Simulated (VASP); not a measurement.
# Ga4N4O in VASP: a series of runs

Runs on Ga4N4O. Level: PBE. Tasks: relaxation of the atoms, single point.

Program: VASP 6.6.1. These are calculated values, not measurements. Logs are shortened: lines on timing, memory, paths and dates and some standing lists are left out, and cuts for length are marked.

**1. The cell of the first run**

The cell holds a slab with vacuum, 9 atoms: a = 3.219 Å, b = 3.219 Å, c = 24.028 Å, α = 90.00°, β = 90.00°, γ = 120.00°.

**2. Relaxation of the atoms, PBE, collinear spin, ferromagnetic start**

The input, INCAR:

```
  ALGO = Normal
  DIPOL = 0.5 0.5 0.373
  EDIFF = 1E-7
  EDIFFG = -0.025
  ENCUT = 520
  GGA = PE
  GGA_COMPAT = F
  IBRION = 2
  IDIPOL = 3
  ISIF = 2
  ISMEAR = 0
  ISPIN = 2
  KPAR = 4
  LASPH = T
  LCHARG = F
  LDIPOL = T
  LORBIT = 11
  LREAL = F
  LWAVE = F
  MAGMOM = 0 0 0 0 0 0 0 0 2
  NELM = 200
  NELMDL = -8
  NELMIN = 4
  NSW = 36
  PREC = Accurate
  SIGMA = 0.05
```

The input, KPOINTS:

```
k-points
0
Gamma
  9 9 1
```

The input, POSCAR:

```
Ga4N4O
1.0
    3.2186527232      0.0000000000      0.0000000000
   -1.6093263616      2.7874350242      0.0000000000
    0.0000000000      0.0000000000     24.0281857663
N Ga O
4 4 1
Selective dynamics
Direct
    0.3333333333      0.6666666667      0.1664711618  F F F
    0.6666666667      0.3333333333      0.2755823557  F F F
    0.3333333333      0.6666666667      0.3877397553  F F F
    0.6666666667      0.3333333333      0.4977427181  F F F
    0.6666666667      0.3333333333      0.1933710318  F F F
    0.3333333333      0.6666666667      0.3024822256  F F F
    0.6666666667      0.3333333333      0.4109598634  F F F
    0.3333333333      0.6666666667      0.5213954099  F F F
    0.3333333333      0.6666666667      0.5996368559  F F T
```

Potentials or basis: VASP PAW PBE potentials, release 64 (N, Ga_d, O).

The run is started by

```sh
$ cat potpaw_PBE.64/N/POTCAR potpaw_PBE.64/Ga_d/POTCAR potpaw_PBE.64/O/POTCAR > POTCAR
$ mpirun -np 4 vasp_std > vasp.out
```

OUTCAR:

```text
EDIFF = 1E-7
   EDIFFG = -0.025
   ENCUT = 520
   GGA = PE
   IBRION = 2
   ISIF = 2
   ISMEAR = 0
   ISPIN = 2
   LASPH = T
   LORBIT = 11
   LREAL = F
   NELM = 200
   NELMDL = -8
   NELMIN = 4
   NSW = 36
   PREC = Accurate

 ion  position               nearest neighbor table
   1  0.333  0.667  0.166-   5 1.97   5 1.97   5 1.97
   2  0.667  0.333  0.276-   6 1.97   6 1.97   6 1.97   5 1.98
   3  0.333  0.667  0.388-   7 1.94   7 1.94   7 1.94   6 2.05
   4  0.667  0.333  0.498-   8 1.94   8 1.94   8 1.94   7 2.09
   5  0.667  0.333  0.193-   1 1.97   1 1.97   1 1.97   2 1.98
   6  0.333  0.667  0.302-   2 1.97   2 1.97   2 1.97   3 2.05
   7  0.667  0.333  0.411-   3 1.94   3 1.94   3 1.94   4 2.09
   8  0.333  0.667  0.521-   9 1.88   4 1.94   4 1.94   4 1.94
   9  0.333  0.667  0.600-   8 1.88

  LATTYP: Found a hexagonal cell.
 ALAT       =     3.2186527232
 C/A-ratio  =     7.4652930380

  Lattice vectors:

 A1 = (   3.2186527232,   0.0000000000,   0.0000000000)
 A2 = (  -1.6093263616,   2.7874350242,   0.0000000000)
 A3 = (   0.0000000000,   0.0000000000,  24.0281857663)

Analysis of symmetry for initial positions (statically):
=====================================================================
 Subroutine PRICEL returns:
 Original cell was already a primitive cell.

 Routine SETGRP: Setting up the symmetry group for a
 hexagonal supercell.

 Subroutine GETGRP returns: Found  6 space group operations
 (whereof  6 operations were pure point group operations)
 out of a pool of 24 trial point group operations.

The static configuration has the point symmetry C_3v.

Analysis of symmetry for dynamics (positions and initial velocities):
=====================================================================
 Subroutine PRICEL returns:
 Original cell was already a primitive cell.

 Routine SETGRP: Setting up the symmetry group for a
 hexagonal supercell.

 Subroutine GETGRP returns: Found  6 space group operations
 (whereof  6 operations were pure point group operations)
 out of a pool of 24 trial point group operations.

The dynamic configuration has the point symmetry C_3v.

Analysis of constrained symmetry for selective dynamics:
=====================================================================
 Subroutine PRICEL returns:
 Original cell was already a primitive cell.

 Routine SETGRP: Setting up the symmetry group for a
 hexagonal supercell.

 Subroutine GETGRP returns: Found  6 space group operations
 (whereof  6 operations were pure point group operations)
 out of a pool of 24 trial point group operations.

The constrained configuration has the point symmetry C_3v.

Analysis of structural, dynamic, and magnetic symmetry:
=====================================================================
 Subroutine PRICEL returns:
 Original cell was already a primitive cell.

 Routine SETGRP: Setting up the symmetry group for a
 hexagonal supercell.

 Subroutine GETGRP returns: Found  6 space group operations
 (whereof  6 operations were pure point group operations)
 out of a pool of 24 trial point group operations.

The overall configuration has the point symmetry C_3v.

 Subroutine INISYM returns: Found  6 space group operations
 (whereof  6 operations are pure point group operations),
 and found     1 'primitive' translations

----------------------------------------------------------------------------------------

                                     Primitive cell

  volume of cell :     215.5757

  direct lattice vectors                    reciprocal lattice vectors
     3.218652723  0.000000000  0.000000000     0.310689001  0.179376379  0.000000000
    -1.609326362  2.787435024  0.000000000     0.000000000  0.358752757  0.000000000
     0.000000000  0.000000000 24.028185766     0.000000000  0.000000000  0.041617790

  length of vectors
     3.218652723  3.218652723 24.028185766     0.358752757  0.358752757  0.041617790

[... 74 lines left out ...]
   ICHARG =      2    charge: 1-file 2-atom 10-const
   ISPIN  =      2    spin polarized calculation?
   LNONCOLLINEAR =      F non collinear calculations
   LSORBIT =      F    spin-orbit coupling
   LASPH  =      T    aspherical Exc in radial PAW
   ENCUT  =  520.0 eV  38.22 Ry    6.18 a.u.   5.98  5.98 44.68*2*pi/ulx,y,z
   NELM   =    200;   NELMIN=  4; NELMDL= -8     # of ELM steps
   EDIFF  = 0.1E-06   stopping-criterion for ELM
   LREAL  =      F    real-space projection
   EDIFFG = -.3E-01   stopping-criterion for IOM
   NSW    =     36    number of steps for IOM
   IBRION =      2    ionic relax: 0-MD 1-quasi-New 2-CG
   NFREE  =      1    steps in history (QN), initial steepest desc. (CG)
   ISIF   =      2    stress and relaxation
   ISYM   =      2    0-nonsym 1-usesym 2-fastsym
   POTIM  = 0.5000    time-step for ionic-motion
   TEBEG  =    0.0;   TEEND  =   0.0 temperature during run
   PSTRESS=    0.0 pullay stress
   NELECT =      78.0000    total number of electrons
   NUPDOWN=      -1.0000    fix difference up-down
   EMIN   =  10.00;   EMAX   =-10.00  energy-range for DOS
   EFERMI =   0.00;   METHOD = LEGACY
   ISMEAR =     0;   SIGMA  =   0.05  broadening in eV -4-tet -1-fermi 0-gaus
   EFERMI_NEDOS =   21; number of points for ismear=-14 and -15
   IALGO  =     38    algorithm
   IMIX   =      4    mixing-type and parameters
     AMIX     =   0.40;   BMIX     =  1.00
     AMIX_MAG =   1.60;   BMIX_MAG =  1.00
  volume/ion in A,a.u.               =      23.95       161.64
  Fermi-wavevector in a.u.,A,eV,Ry     =   1.166558  2.204475 18.515598  1.360858
  Thomas-Fermi vector in A             =   2.303070
   LORBIT       =     11    0 simple, 1 ext, 2 COOP (PROOUT), +10 PAW based schemes
   GGA     = PE    functional components
   LHFCALC =     F    Hartree Fock is set to
   AEXX    =    0.0000 exact exchange contribution
   IVDW    =     0    specifies the selected vdW correction
   LEPSILON=     F    determine dielectric tensor
   LRPA    =     F    only Hartree local field effects (RPA)
 conjugate gradient relaxation of ions
 spin polarized calculation
 Gauss-broadening in eV      SIGMA  =   0.05
  energy-cutoff  :      520.00
  volume of cell :      215.58
 maximum number of plane-waves:      5874
 NGX is ok and might be reduce to    24

 dipolmoment           0.000000      0.000000     -0.013900 electrons x Angstroem

--------------------------------------- Ionic step        1  -------------------------------------------

 number of electron      77.9999960 magnetization       0.5960258

 Free energy of the ion-electron system (eV)
  ---------------------------------------------------
  ext. energy  EPLUGINS =         0.00000000
  ---------------------------------------------------
  free energy    TOTEN  =       -50.54162279 eV

  energy without entropy =      -50.53367556  energy(sigma->0) =      -50.53764918

------------------------ aborting loop because EDIFF is reached ----------------------------------------

  FORCE on cell =-STRESS in cart. coord.  units (eV):
  Direction    XX          YY          ZZ          XY          YZ          ZX
  --------------------------------------------------------------------------------------
  -------------------------------------------------------------------------------------
  Total        0.4105695      0.4105695     -2.0964643      0.0000000      0.0000000      0.0000000
  in kB        3.0513875      3.0513875    -15.5811033      0.0000000      0.0000000      0.0000000
  external PRESSURE =      -3.1594427 kB  Pullay stress =       0.0000000 kB
[... 73 lines left out ...]
--------------------------------------- Ionic step        3  -------------------------------------------

 number of electron      77.9999960 magnetization       0.5985973

 dipolmoment           0.000000      0.000000      0.120878 electrons x Angstroem

 Free energy of the ion-electron system (eV)
  ---------------------------------------------------
  ext. energy  EPLUGINS =         0.00000000
  ---------------------------------------------------
  free energy    TOTEN  =       -50.54355557 eV

  energy without entropy =      -50.53567506  energy(sigma->0) =      -50.53961532

 E-fermi :  -1.7167     XC(G=0):  -6.1124

 val. band max:       -1.7260782382   @ k =   0.3333   0.0000   0.0000
 cond. band min:      -1.7087155309   @ k =   0.2222   0.1111   0.0000
 fundamental gap:      0.0173627074
 Fermi energy:        -1.7167248522

 spin component 1

 k-point     1 :       0.0000    0.0000    0.0000
  band No.  band energies     occupation
      1     -19.4600      1.00000
      2     -17.8868      1.00000
      3     -17.4888      1.00000
      4     -16.8850      1.00000
      5     -16.2099      1.00000
      6     -15.8341      1.00000
[... 589 lines left out ...]
     46       5.7593      0.00000
     47       6.1490      0.00000
 Fermi energy:        -1.7167248522

 spin component 2

 k-point     1 :       0.0000    0.0000    0.0000
  band No.  band energies     occupation
      1     -17.9303      1.00000
      2     -17.6798      1.00000
      3     -17.5080      1.00000
      4     -16.8175      1.00000
      5     -16.6680      1.00000
      6     -15.8370      1.00000
[... 589 lines left out ...]
     46       5.7052      0.00000
     47       6.2526      0.00000

------------------------ aborting loop because EDIFF is reached ----------------------------------------

 vacuum level on the upper side and lower side of the slab       (xc-potential included)         1.194        -1.188

  FORCE on cell =-STRESS in cart. coord.  units (eV):
  Direction    XX          YY          ZZ          XY          YZ          ZX
  --------------------------------------------------------------------------------------
  -------------------------------------------------------------------------------------
  Total        0.3708990      0.3708990     -2.5302982      0.0000000     -0.0000000      0.0000000
  in kB        2.7565533      2.7565533    -18.8053937      0.0000000     -0.0000000      0.0000000
  external PRESSURE =      -4.4307624 kB  Pullay stress =       0.0000000 kB
[... 24 lines left out ...]
  FREE ENERGIE OF THE ION-ELECTRON SYSTEM (eV)
  ---------------------------------------------------
  free  energy   TOTEN  =       -50.5435555738 eV

  energy  without entropy=      -50.5356750641  energy(sigma->0) =      -50.53961532

 reached required accuracy - stopping structural energy minimisation

 vacuum level on the upper side and lower side of the slab         7.286         4.847

 total charge

# of ion       s       p       d       tot
------------------------------------------
    1        1.260   2.345   0.000   3.605
    2        1.233   2.487   0.000   3.720
    3        1.227   2.500   0.000   3.727
    4        1.228   2.484   0.000   3.712
    5        0.790   0.856  10.152  11.798
    6        0.783   0.838  10.149  11.770
    7        0.784   0.858  10.160  11.802
    8        0.781   0.881  10.181  11.843
    9        1.612   3.095   0.000   4.707
--------------------------------------------------
tot          9.698  16.345  40.643  66.685

 magnetization (x)

# of ion       s       p       d       tot
------------------------------------------
    1       -0.021  -0.391   0.000  -0.412
    2       -0.001  -0.042   0.000  -0.043
    3        0.000   0.000   0.000   0.000
    4        0.001   0.039   0.000   0.040
    5        0.010   0.001  -0.020  -0.009
    6        0.001  -0.002  -0.002  -0.003
    7       -0.001   0.000   0.000  -0.000
    8       -0.009  -0.019   0.014  -0.014
    9        0.012   1.000   0.000   1.012
--------------------------------------------------
tot         -0.008   0.586  -0.007   0.571
```

Wall time 12 min (4 MPI ranks of Intel Xeon Platinum 8259CL at 2.50GHz (Skylake/Cascade Lake), shared host); peak memory 0.52 GiB.

What came out:

| Property | Result |
| --- | --- |
| Free energy | -50.5436 eV |
| Energy gained by relaxing | 0.2 meV/atom |
| Ionic steps | 3 |
| Net moment | 0.60 μB per cell |
| Site moments | N -0.41, -0.04, +0.00, +0.04; Ga -0.01, -0.00 (each value once); O +1.01 μB |
| Valence electrons inside the program's atomic spheres | N 3.60, 3.72, 3.73, 3.71; Ga 11.80, 11.77, 11.84 (each value once); O 4.71 |

The path:
```tsv
step	energy change (eV)	largest force on free atoms (eV/Å)	pressure (GPa)
1	0.0000	0.2250	-0.32
2	-0.0017	0.0827	-0.40
3	-0.0019	0.0008	-0.44
```

Final structure:
```yaml
crystal:
  lattice:
    - [3.21865, 0.00000, 0.00000]
    - [-1.60933, 2.78744, 0.00000]
    - [0.00000, 0.00000, 24.02819]
  atoms:
    - { symbol: N, position: [0.33333, 0.66667, 0.16647] }
    - { symbol: N, position: [0.66667, 0.33333, 0.27558] }
    - { symbol: N, position: [0.33333, 0.66667, 0.38774] }
    - { symbol: N, position: [0.66667, 0.33333, 0.49774] }
    - { symbol: Ga, position: [0.66667, 0.33333, 0.19337] }
    - { symbol: Ga, position: [0.33333, 0.66667, 0.30248] }
    - { symbol: Ga, position: [0.66667, 0.33333, 0.41096] }
    - { symbol: Ga, position: [0.33333, 0.66667, 0.52140] }
    - { symbol: O, position: [0.33333, 0.66667, 0.60037] }
```

Levels at points of the mesh, in eV from the Fermi level:
Spin up:
```csv
k point,band 37,band 38,band 39,band 40,band 41,band 42
"(0.00, 0.00, 0.00)",-0.41,-0.18,0.08,0.08,2.05,3.17
```
Spin down:
| k point | band 35 | band 36 | band 37 | band 38 | band 39 | band 40 | band 41 | band 42 | band 43 | band 44 |
| --- | --- | --- | --- | --- | --- | --- | --- | --- | --- | --- |
| (0.00, 0.00, 0.00) | -0.45 | -0.45 | -0.28 | -0.28 | 0.92 | 0.92 | 1.90 | 3.11 | 3.70 | 3.93 |

**3. Single point, PBE, collinear spin, ferromagnetic start**

The input, INCAR:

```
SYSTEM = Ga4N4O
PREC = Accurate ; ENCUT = 520
EDIFF = 1E-6 ; ISMEAR = 0
SIGMA = 0.05 ; LREAL = .False.
LASPH = .True. ; NELM = 150
ALGO = Normal ; ISIF = 2
LWAVE = .False. ; LCHARG = .False.
ISPIN = 2 ; MAGMOM = 0 0 0 0 0 0 0 0 2
LORBIT = 11 ; LDIPOL = .True.
IDIPOL = 3 ; DIPOL = 0.5 0.5 0.370
GGA = PE ; NBANDS = 53
```

The input, KPOINTS:

```
Automatic mesh
0
Gamma
  9 9 1
  0 0 0
```

The input, POSCAR:

```
Ga4N4O
1.0
    3.2186527295      0.0000000000      0.0000000000
   -1.6093263648      2.7874350297      0.0000000000
    0.0000000000      0.0000000000     24.0281843518
N Ga O
4 4 1
Direct
    0.3333333333      0.6666666667      0.1664711716
    0.6666666667      0.3333333333      0.2755823724
    0.3333333333      0.6666666667      0.3877397629
    0.6666666667      0.3333333333      0.4977426840
    0.6666666667      0.3333333333      0.1933710436
    0.3333333333      0.6666666667      0.3024822443
    0.6666666667      0.3333333333      0.4109598618
    0.3333333333      0.6666666667      0.5213953817
    1.0000000000      1.0000000000      0.5698769448
```

Potentials or basis: VASP PAW PBE potentials, release 64 (N, Ga_d, O).

The run is started by

```sh
$ cat potpaw_PBE.64/N/POTCAR potpaw_PBE.64/Ga_d/POTCAR potpaw_PBE.64/O/POTCAR > POTCAR
$ mpirun -np 1 vasp_std > vasp.out
```

OUTCAR:

```text
SYSTEM = Ga4N4O
   PREC = Accurate
   ENCUT = 520
   EDIFF = 1E-6
   ISMEAR = 0
   LREAL = .False.
   LASPH = .True.
   NELM = 150
   ISIF = 2
   ISPIN = 2
   LORBIT = 11
   GGA = PE

 ion  position               nearest neighbor table
   1  0.333  0.667  0.166-   5 1.97   5 1.97   5 1.97
   2  0.667  0.333  0.276-   6 1.97   6 1.97   6 1.97   5 1.98
   3  0.333  0.667  0.388-   7 1.94   7 1.94   7 1.94   6 2.05
   4  0.667  0.333  0.498-   8 1.94   8 1.94   8 1.94   7 2.09
   5  0.667  0.333  0.193-   1 1.97   1 1.97   1 1.97   2 1.98
   6  0.333  0.667  0.302-   2 1.97   2 1.97   2 1.97   3 2.05
   7  0.667  0.333  0.411-   3 1.94   3 1.94   3 1.94   4 2.09
   8  0.333  0.667  0.521-   4 1.94   4 1.94   4 1.94   9 2.19   9 2.19   9 2.19
   9  0.000  0.000  0.570-   8 2.19   8 2.19   8 2.19

  LATTYP: Found a hexagonal cell.
[... 1543 lines left out ...]
      0.00000      0.00000     13.69311        -0.000000     -0.000000      0.054773
 -----------------------------------------------------------------------------------
    total drift:                               -0.000003     -0.000002      0.000563

  FREE ENERGIE OF THE ION-ELECTRON SYSTEM (eV)
  ---------------------------------------------------
  free  energy   TOTEN  =       -50.2648611336 eV

  energy  without entropy=      -50.2461452107  energy(sigma->0) =      -50.25550317

 vacuum level on the upper side and lower side of the slab         5.854         5.739

 total charge

# of ion       s       p       d       tot
------------------------------------------
    1        1.268   2.330   0.000   3.597
    2        1.235   2.483   0.000   3.718
    3        1.229   2.496   0.000   3.725
    4        1.261   2.441   0.000   3.702
    5        0.792   0.847  10.144  11.784
    6        0.784   0.837  10.148  11.769
    7        0.788   0.859  10.157  11.804
    8        0.735   0.785  10.177  11.697
    9        1.602   3.191   0.000   4.793
--------------------------------------------------
tot          9.694  16.269  40.628  66.590

 magnetization (x)

# of ion       s       p       d       tot
------------------------------------------
    1       -0.001  -0.008   0.000  -0.008
    2       -0.000   0.005   0.000   0.005
    3        0.000   0.027   0.000   0.027
    4        0.010   0.257   0.000   0.266
    5       -0.000  -0.000  -0.000  -0.000
    6       -0.001   0.001   0.001   0.001
    7       -0.002   0.006   0.007   0.011
    8       -0.018  -0.019   0.034  -0.003
    9        0.009   0.765   0.000   0.774
--------------------------------------------------
tot         -0.003   1.034   0.042   1.073
```

Run time: 20 min. Hardware: 1 thread of Intel Xeon Platinum 8259CL at 2.50GHz (Skylake/Cascade Lake), shared host; peak memory 0.49 GiB.

What came out:

- Free energy: -50.2649 eV
- Largest force: 3.086 eV/Å
- Net moment: 1.32 μB per cell
- Site moments: N -0.01, +0.01, +0.03, +0.27; Ga -0.00, +0.00, +0.01 (each value once); O +0.77 μB
- Valence electrons inside the program's atomic spheres: N 3.60, 3.72, 3.73, 3.70; Ga 11.78, 11.77, 11.80, 11.70; O 4.79

Forces in eV/Å, atoms in the order of the input:
```
N    0.000  0.000  1.463
N    0.000  0.000  0.962
N    0.000  0.000 -0.964
N    0.000  0.000 -3.086
Ga   0.000  0.000 -1.976
Ga   0.000  0.000 -0.125
Ga   0.000  0.000  1.144
Ga   0.000  0.000  2.525
O    0.000  0.000  0.055
```

Levels at points of the mesh, in eV from the Fermi level:
Spin up:
```
           k point  band 36  band 37  band 38  band 39  band 40  band 41  band 42  band 43  band 44  band 45
(0.00, 0.00, 0.00)    -0.69    -0.69    -0.19     0.39     0.39     2.21     3.41     3.96     4.47     6.45
```
Spin down:
```tsv
k point	band 35	band 36	band 37	band 38	band 39	band 40	band 41	band 42
(0.00, 0.00, 0.00)	-0.50	-0.35	-0.35	0.23	0.38	0.38	2.34	3.45
```

[end of part 1 of 2]
